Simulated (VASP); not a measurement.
Input of a VASP 6.6.1 run:

INCAR

```
PREC = Accurate
ENCUT = 520
EDIFF = 1E-6
ISMEAR = 0
SIGMA = 0.1
LREAL = F
LASPH = T
NELM = 80
ALGO = Normal
ISIF = 2
LWAVE = F
LCHARG = T
GGA = PE
LELF = T
LVHAR = T
NBANDS = 16
```

KPOINTS

```
Automatic mesh
0
Gamma
  14 14 14
```

Contents of POSCAR:

```
NaSc
1.0
    3.8195882734      0.0000000000      0.0000000000
    0.0000000000      3.8195882734      0.0000000000
    0.0000000000      0.0000000000      3.8195882734
Na Sc
1 1
Direct
    0.0000000000      0.0000000000      0.0000000000
    0.5000000000      0.5000000000      0.5000000000
```

Potentials or basis: VASP PAW PBE potentials, release 64 (Na_pv, Sc_sv).

Run with:

```bash
$ cat potpaw_PBE.64/Na_pv/POTCAR potpaw_PBE.64/Sc_sv/POTCAR > POTCAR
$ mpirun -np 1 vasp_std > vasp.out
```

Problem. What does it give for the band gap on the k mesh?

Solution. Zero (bands 9 and 10 overlap by 0.46 eV).

Problem. Estimate the pressure.

Solution. 0.0 GPa.

Timing: the PBE single point behind this (2 atoms in its input) took 2.2 min on one MPI rank of Intel Xeon 8259CL. The host was shared with other jobs.
